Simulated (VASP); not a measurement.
# InP (I-4m2) in VASP: single point with r2SCAN

Aim: the single point of InP with r2SCAN.

Everything below comes from runs of VASP 6.6.1. Logs are shortened: lines on timing, memory, paths and dates and some standing lists are left out, and cuts for length are marked.

## Step 1: The cell of the first run

The typed cell holds 4 atoms: a = 4.156 Å, b = 4.156 Å, c = 5.874 Å, α = 90.00°, β = 90.00°, γ = 90.00°.

## Step 2: Single point, r2SCAN

POSCAR

```
InP
1.0
    2.9390050000      2.9390050000      0.0000000000
   -2.9390050000      2.9390050000      0.0000000000
    0.0000000000      0.0000000000      5.8738740000
In P
2 2
Direct
    0.0000000000      0.0000000000      0.0000000000
    0.5000000000      0.5000000000      0.5000000000
    0.5000000000      0.0000000000      0.2500000000
    0.0000000000      0.5000000000      0.7500000000
```

INCAR.step1

```
SYSTEM = InP
PREC = Accurate
ENCUT = 440
ISMEAR = -1
SIGMA = 0.05
LREAL = .FALSE.
LASPH = .TRUE.
NELM = 120
NBANDS = 26
GGA = PE
ALGO = Normal
EDIFF = 1E-5
LWAVE = .TRUE.
LCHARG = .FALSE.
GGA_COMPAT = .FALSE.
```

INCAR.step2

```
SYSTEM = InP
PREC = Accurate
ENCUT = 440
EDIFF = 1E-6
ISMEAR = -1
SIGMA = 0.05
LREAL = .FALSE.
LASPH = .TRUE.
NELM = 120
ALGO = Normal
ISIF = 2
LWAVE = .FALSE.
LCHARG = .FALSE.
METAGGA = R2SCAN
LMIXTAU = .TRUE.
NBANDS = 26
ISTART = 1
GGA_COMPAT = .FALSE.
```

KPOINTS

```
regular mesh
0
G
  4 4 2
  0 0 0
```

Potentials or basis: VASP PAW PBE potentials, release 64 (In_d, P).

Command:

```bash
$ cat potpaw_PBE.64/In_d/POTCAR potpaw_PBE.64/P/POTCAR > POTCAR
$ cp INCAR.step1 INCAR
$ mpirun -np 1 vasp_std > vasp.out
$ cp INCAR.step2 INCAR
$ mpirun -np 1 vasp_std > vasp.out
```

OUTCAR:

```text
SYSTEM = InP
   PREC = Accurate
   ENCUT = 440
   EDIFF = 1E-6
   ISMEAR = -1
   LREAL = .FALSE.
   LASPH = .TRUE.
   NELM = 120
   ISIF = 2
   METAGGA = R2SCAN
   ISTART = 1

 ion  position               nearest neighbor table
   1  0.000  0.000  0.000-   3 2.54   4 2.54   4 2.54   3 2.54
   2  0.500  0.500  0.500-   3 2.54   4 2.54   3 2.54   4 2.54
   3  0.500  0.000  0.250-   1 2.54   2 2.54   2 2.54   1 2.54
   4  0.000  0.500  0.750-   1 2.54   2 2.54   1 2.54   2 2.54

  LATTYP: Found a simple tetragonal cell.
 ALAT       =     4.1563807309
 C/A-ratio  =     1.4132184659

  Lattice vectors:

 A1 = (   2.9390050000,   2.9390050000,   0.0000000000)
 A2 = (  -2.9390050000,   2.9390050000,   0.0000000000)
 A3 = (   0.0000000000,   0.0000000000,   5.8738740000)

Analysis of symmetry for initial positions (statically):
=====================================================================
 Subroutine PRICEL returns following result:

  LATTYP: Found a body centered tetragonal cell.
 ALAT       =     4.1563807309
 C/A-ratio  =     1.4132184659

  Lattice vectors:

 A1 = (   0.0000000000,  -2.9390050000,  -2.9369370000)
 A2 = (   0.0000000000,   2.9390050000,  -2.9369370000)
 A3 = (   2.9390050000,   0.0000000000,   2.9369370000)

   2 primitive cells build up your supercell.

 Routine SETGRP: Setting up the symmetry group for a
 simple tetragonal supercell.

 Subroutine GETGRP returns: Found  8 space group operations
 (whereof  8 operations were pure point group operations)
 out of a pool of 16 trial point group operations.

The static configuration has the point symmetry D_2d.

Analysis of symmetry for dynamics (positions and initial velocities):
=====================================================================
 Subroutine PRICEL returns following result:

  LATTYP: Found a body centered tetragonal cell.
 ALAT       =     4.1563807309
 C/A-ratio  =     1.4132184659

  Lattice vectors:

 A1 = (   0.0000000000,  -2.9390050000,  -2.9369370000)
 A2 = (   0.0000000000,   2.9390050000,  -2.9369370000)
 A3 = (   2.9390050000,   0.0000000000,   2.9369370000)

   2 primitive cells build up your supercell.

 Routine SETGRP: Setting up the symmetry group for a
 simple tetragonal supercell.

 Subroutine GETGRP returns: Found  8 space group operations
 (whereof  8 operations were pure point group operations)
 out of a pool of 16 trial point group operations.

The dynamic configuration has the point symmetry D_2d.

 Subroutine INISYM returns: Found  8 space group operations
 (whereof  8 operations are pure point group operations),
 and found     2 'primitive' translations

----------------------------------------------------------------------------------------

                                     Primitive cell

  volume of cell :      50.7371

  direct lattice vectors                    reciprocal lattice vectors
     0.000000000 -2.939005000 -2.936937000     0.170125604 -0.170125604 -0.170245395
     0.000000000  2.939005000 -2.936937000     0.170125604  0.170125604 -0.170245395
     2.939005000  0.000000000  2.936937000     0.340251207  0.000000000  0.000000000

  length of vectors
     4.154918691  4.154918691  4.154918691     0.294735367  0.294735367  0.340251207

  position of ions in fractional coordinates (direct lattice)
     0.000000000  0.000000000  0.000000000
     0.750000000  0.250000000  0.500000000

  ion indices of the primitive-cell ions
   primitive index   ion index
                 1           1
                 2           3

----------------------------------------------------------------------------------------

 KPOINTS: regular mesh

Automatic generation of k-mesh.
 Grid dimensions read from file:
 generate k-points for:    4    4    2

 Generating k-lattice:

  Cartesian coordinates                     Fractional coordinates (reciprocal lattice)
     0.042531401  0.042531401  0.000000000     0.250000000  0.000000000  0.000000000
    -0.042531401  0.042531401  0.000000000     0.000000000  0.250000000  0.000000000
     0.000000000  0.000000000  0.085122698     0.000000000  0.000000000  0.500000000

  Length of vectors
     0.060148484  0.060148484  0.085122698

  Shift w.r.t. Gamma in fractional coordinates (k-lattice)
     0.000000000  0.000000000  0.000000000

 Subroutine IBZKPT returns following result:
 ===========================================

 Found     12 irreducible k-points:

 Following reciprocal coordinates:
            Coordinates               Weight
  0.000000  0.000000  0.000000      1.000000
  0.250000  0.000000  0.000000      4.000000
  0.500000  0.000000  0.000000      2.000000
  0.250000  0.250000  0.000000      4.000000
  0.500000  0.250000  0.000000      4.000000
  0.500000  0.500000  0.000000      1.000000
  0.000000  0.000000  0.500000      1.000000
  0.250000  0.000000  0.500000      4.000000
  0.500000  0.000000  0.500000      2.000000
  0.250000  0.250000  0.500000      4.000000
  0.500000  0.250000  0.500000      4.000000
  0.500000  0.500000  0.500000      1.000000
   k-points           NKPTS =     12   k-points in BZ     NKDIM =     12   number of bands    NBANDS=     26
   number of dos      NEDOS =    301   number of ions     NIONS =      4
   total plane-waves  NPLWV =  31360
   dimension x,y,z NGX =    28 NGY =   28 NGZ =   40
   dimension x,y,z NGXF=    56 NGYF=   56 NGZF=   80
   ions per type =               2   2
   NGX,Y,Z   is equivalent  to a cutoff of  11.20, 11.20, 11.32 a.u.
   NGXF,Y,Z  is equivalent  to a cutoff of  22.40, 22.40, 22.64 a.u.
 SYSTEM =  InP
   PREC   = accura    normal or accurate (medium, high low for compatibility)
   ISTART =      1    job   : 0-new  1-cont  2-samecut
   ICHARG =      0    charge: 1-file 2-atom 10-const
   ISPIN  =      1    spin polarized calculation?
   LNONCOLLINEAR =      F non collinear calculations
   LSORBIT =      F    spin-orbit coupling
   LASPH  =      T    aspherical Exc in radial PAW
   ENCUT  =  440.0 eV  32.34 Ry    5.69 a.u.   7.11  7.11 10.05*2*pi/ulx,y,z
   NELM   =    120;   NELMIN=  2; NELMDL=  0     # of ELM steps
   EDIFF  = 0.1E-05   stopping-criterion for ELM
   LREAL  =      F    real-space projection
   EDIFFG = 0.1E-04   stopping-criterion for IOM
   NSW    =      0    number of steps for IOM
   IBRION =     -1    ionic relax: 0-MD 1-quasi-New 2-CG
   NFREE  =      0    steps in history (QN), initial steepest desc. (CG)
   ISIF   =      2    stress and relaxation
   ISYM   =      2    0-nonsym 1-usesym 2-fastsym
   POTIM  = 0.5000    time-step for ionic-motion
   TEBEG  =    0.0;   TEEND  =   0.0 temperature during run
   PSTRESS=    0.0 pullay stress
   NELECT =      36.0000    total number of electrons
   NUPDOWN=      -1.0000    fix difference up-down
   EMIN   =  10.00;   EMAX   =-10.00  energy-range for DOS
   EFERMI =   0.00;   METHOD = LEGACY
   ISMEAR =    -1;   SIGMA  =   0.05  broadening in eV -4-tet -1-fermi 0-gaus
   EFERMI_NEDOS =   21; number of points for ismear=-14 and -15
   IALGO  =     38    algorithm
   IMIX   =      4    mixing-type and parameters
     AMIX     =   0.40;   BMIX     =  1.00
     AMIX_MAG =   1.60;   BMIX_MAG =  1.00
  volume/ion in A,a.u.               =      25.37       171.20
  Fermi-wavevector in a.u.,A,eV,Ry     =   1.158930  2.190060 18.274243  1.343119
  Thomas-Fermi vector in A             =   2.295528
   LORBIT       =      0    0 simple, 1 ext, 2 COOP (PROOUT), +10 PAW based schemes
   METAGGA = R2SCAN    functional components
   LHFCALC =     F    Hartree Fock is set to
   AEXX    =    0.0000 exact exchange contribution
   IVDW    =     0    specifies the selected vdW correction
   LEPSILON=     F    determine dielectric tensor
   LRPA    =     F    only Hartree local field effects (RPA)
 non-spin polarized calculation
  energy-cutoff  :      440.00
  volume of cell :      101.47
 maximum number of plane-waves:      2156
   NGX = 15   NGY = 15   NGZ = 21

 number of electron      35.9999974 magnetization

 Free energy of the ion-electron system (eV)
  ---------------------------------------------------
  ext. energy  EPLUGINS =         0.00000000
  ---------------------------------------------------
  free energy    TOTEN  =       -64.51273300 eV

  energy without entropy =      -64.51273116  energy(sigma->0) =      -64.51273208

 E-fermi :   5.5255     XC(G=0):  -9.8396

 val. band max:        4.9397774737   @ k =   0.0000   0.0000   0.0000
 cond. band min:       6.0571142431   @ k =   0.0000   0.0000   0.0000
 fundamental gap:      1.1173367695
 Fermi energy:         5.5255226157

 k-point     1 :       0.0000    0.0000    0.0000
  band No.  band energies     occupation
      1      -9.9153      2.00000
      2      -9.7180      2.00000
      3      -9.7180      2.00000
      4      -9.7152      2.00000
      5      -9.6078      2.00000
      6      -9.6078      2.00000
[... 18 lines left out ...]
     25      14.0083      0.00000
     26      14.7731      0.00000

 k-point     2 :       0.2500    0.0000    0.0000
  band No.  band energies     occupation
      1      -9.8879      2.00000
      2      -9.7699      2.00000
      3      -9.7011      2.00000
      4      -9.6910      2.00000
      5      -9.6379      2.00000
      6      -9.6232      2.00000
[... 18 lines left out ...]
     25      12.9316      0.00000
     26      12.9460      0.00000

 k-point     3 :       0.5000    0.0000    0.0000
  band No.  band energies     occupation
      1      -9.8422      2.00000
      2      -9.8422      2.00000
      3      -9.6655      2.00000
      4      -9.6655      2.00000
      5      -9.6616      2.00000
      6      -9.6616      2.00000
[... 18 lines left out ...]
     25      10.9706      0.00000
     26      10.9706      0.00000

 k-point     4 :       0.2500    0.2500    0.0000
  band No.  band energies     occupation
      1      -9.8834      2.00000
      2      -9.8289      2.00000
      3      -9.6642      2.00000
      4      -9.6615      2.00000
      5      -9.6511      2.00000
      6      -9.6145      2.00000
[... 18 lines left out ...]
     25      11.7624      0.00000
     26      11.7673      0.00000

 k-point     5 :       0.5000    0.2500    0.0000
  band No.  band energies     occupation
      1      -9.8814      2.00000
      2      -9.8814      2.00000
      3      -9.6407      2.00000
      4      -9.6407      2.00000
      5      -9.6278      2.00000
      6      -9.6278      2.00000
[... 18 lines left out ...]
     25      13.7250      0.00000
     26      13.7251      0.00000

 k-point     6 :       0.5000    0.5000    0.0000
  band No.  band energies     occupation
      1      -9.9175      2.00000
      2      -9.9175      2.00000
      3      -9.6078      2.00000
      4      -9.6078      2.00000
      5      -9.6052      2.00000
      6      -9.6052      2.00000
[... 18 lines left out ...]
     25      15.1933      0.00000
     26      15.1935      0.00000

 k-point     7 :       0.0000    0.0000    0.5000
  band No.  band energies     occupation
      1      -9.8264      2.00000
      2      -9.8264      2.00000
      3      -9.6642      2.00000
      4      -9.6642      2.00000
      5      -9.6642      2.00000
      6      -9.6642      2.00000
[... 18 lines left out ...]
     25      11.7619      0.00000
     26      11.7619      0.00000

 k-point     8 :       0.2500    0.0000    0.5000
  band No.  band energies     occupation
      1      -9.8294      2.00000
      2      -9.8294      2.00000
      3      -9.6752      2.00000
      4      -9.6752      2.00000
      5      -9.6694      2.00000
      6      -9.6694      2.00000
[... 18 lines left out ...]
     25      11.1541      0.00000
     26      11.1541      0.00000

 k-point     9 :       0.5000    0.0000    0.5000
  band No.  band energies     occupation
      1      -9.8467      2.00000
      2      -9.8467      2.00000
      3      -9.6749      2.00000
      4      -9.6749      2.00000
      5      -9.6736      2.00000
      6      -9.6736      2.00000
[... 18 lines left out ...]
     25      12.4622      0.00000
     26      12.4622      0.00000

 k-point    10 :       0.2500    0.2500    0.5000
  band No.  band energies     occupation
      1      -9.8423      2.00000
      2      -9.8423      2.00000
      3      -9.6666      2.00000
      4      -9.6666      2.00000
      5      -9.6601      2.00000
      6      -9.6601      2.00000
[... 18 lines left out ...]
     25      10.9732      0.00000
     26      10.9732      0.00000

 k-point    11 :       0.5000    0.2500    0.5000
  band No.  band energies     occupation
      1      -9.8636      2.00000
      2      -9.8636      2.00000
      3      -9.6639      2.00000
      4      -9.6639      2.00000
      5      -9.6425      2.00000
      6      -9.6425      2.00000
[... 18 lines left out ...]
     25      12.6099      0.00000
     26      12.6099      0.00000

 k-point    12 :       0.5000    0.5000    0.5000
  band No.  band energies     occupation
      1      -9.8845      2.00000
      2      -9.8845      2.00000
      3      -9.6523      2.00000
      4      -9.6523      2.00000
      5      -9.6119      2.00000
      6      -9.6119      2.00000
[... 18 lines left out ...]
     25      11.5227      0.00000
     26      11.5227      0.00000

------------------------ aborting loop because EDIFF is reached ----------------------------------------

  FORCE on cell =-STRESS in cart. coord.  units (eV):
  Direction    XX          YY          ZZ          XY          YZ          ZX
  --------------------------------------------------------------------------------------
  -------------------------------------------------------------------------------------
  Total        0.7048655      0.7048655      0.3701751      0.0000000     -0.0000000     -0.0000000
  in kB       11.1291384     11.1291384      5.8447037      0.0000000     -0.0000000     -0.0000000
  external PRESSURE =       9.3676602 kB  Pullay stress =       0.0000000 kB

 VOLUME and BASIS-vectors are now :
 -----------------------------------------------------------------------------
  energy-cutoff  :      440.00
  volume of cell :      101.47
      direct lattice vectors                 reciprocal lattice vectors
     2.939005000  2.939005000  0.000000000     0.170125604  0.170125604  0.000000000
    -2.939005000  2.939005000  0.000000000    -0.170125604  0.170125604  0.000000000
     0.000000000  0.000000000  5.873874000     0.000000000  0.000000000  0.170245395

 POSITION                                       TOTAL-FORCE (eV/Angst)
 -----------------------------------------------------------------------------------
      0.00000      0.00000      0.00000        -0.000000     -0.000000      0.000000
      0.00000      2.93900      2.93694         0.000000     -0.000000     -0.000000
      1.46950      1.46950      1.46847         0.000000      0.000000      0.000000
     -1.46950      1.46950      4.40541         0.000000      0.000000      0.000000
 -----------------------------------------------------------------------------------
    total drift:                               -0.000000      0.000000      0.000000

  FREE ENERGIE OF THE ION-ELECTRON SYSTEM (eV)
  ---------------------------------------------------
  free  energy   TOTEN  =       -64.5127330027 eV

  energy  without entropy=      -64.5127311608  energy(sigma->0) =      -64.51273208
```

It took 96 s on 1 thread of Intel Xeon 8481C, shared host; peak memory 0.18 GiB.

Results:

```yaml
Free_energy: -64.5127 eV
Pressure: 0.9 GPa
Band_gap_on_the_k_mesh: 1.12 eV
```

Stress tensor (GPa, compression positive):
```
1.11 0.00 0.00
0.00 1.11 0.00
0.00 0.00 0.58
```

Levels at points of the mesh, in eV from the valence-band top:
```tsv
k point	band 15	band 16	band 17	band 18	band 19	band 20	band 21	band 22
(0.00, 0.00, 0.00)	-2.39	0.00	0.00	0.00	1.12	2.01	2.54	4.43
(0.50, 0.00, 0.00)	-2.88	-2.88	-1.06	-1.06	3.35	3.35	5.43	5.43
(0.50, 0.50, 0.00)	-2.39	-2.39	-2.38	-2.38	2.01	2.01	2.54	2.54
(0.00, 0.00, 0.50)	-1.45	-1.45	-1.45	-1.45	2.77	2.77	3.48	3.48
(0.50, 0.00, 0.50)	-1.00	-1.00	-1.00	-1.00	1.84	1.84	5.14	5.14
(0.50, 0.50, 0.50)	-3.03	-3.03	-2.98	-2.98	4.57	4.57	4.77	4.77
```

Caveat: the k points lie up to 0.53 Å⁻¹ apart; the PAW data sets were made with another functional, which shifts forces and pressure a little; spin-orbit coupling is left out, which moves the levels of the heavy elements.
